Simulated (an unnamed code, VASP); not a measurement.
**Two plane-wave programs on Cu**

```
CELL_PARAMETERS angstrom
1.22796 -3.69424 0.00000
1.22796 3.69424 0.00000
0.00000 0.00000 2.30227
ATOMIC_POSITIONS crystal
Cu 0.13385 0.86615 0.25000
Cu 0.86615 0.13385 0.75000
```

Change from the starting cell: volume 10.444 Å^3 an atom, stretch along a over the lengths across it, relative to the relaxed cell 1.0835.

Alike in both runs: task single point; functional PBEsol; k mesh 22 × 22 × 20; occupations gaussian, width 0.15 eV; no spin polarisation.

|  | VASP | unnamed code |
| --- | --- | --- |
| version | VASP 6.6.1 | unnamed code |
| potentials or method | VASP PAW PBE potentials, release 64 (Cu) | scalar-relativistic, plane waves, PAW |
| plane-wave cutoff (eV) | 520 | 520 |
| valence electrons in the cell | 22 | 38 |

```csv
,VASP,unnamed code,unnamed code less VASP
gap on the k mesh at the Fermi level (eV),none,none,-
rms of the force components (eV/Å),0.139,0.144,+0.0044
```

VASP's potentials were made for PBE, not for PBEsol, and the unnamed code warns of the same on its side. Atom by atom the forces differ by 0.004 eV/Å (rms over components). A gap of «none» marks a metal or a gap that the smearing closes. VASP's potentials hold 22 valence electrons a cell and the unnamed code's 38, so a difference there can come from the potentials and not from the codes.

Time and hardware:

|  | VASP | unnamed code |
| --- | --- | --- |
| wall time | not given | 49 s |
| run on | 1 core | 2 threads |
| processor | Intel Xeon Platinum 8488C (Sapphire Rapids) | Arm Neoverse N1 |
| launch command | `mpirun -np 1 vasp_std > vasp.out` | `dft run input.yaml --threads 2 --pin off --max-ram 4096MiB --backend cpu --events-out ev --progress --plain --runs-dir out` |

Each time is that of a single run on a host shared with other jobs, which can slow it. A run may also have computed things that aren't shown. The unnamed code was a development build.
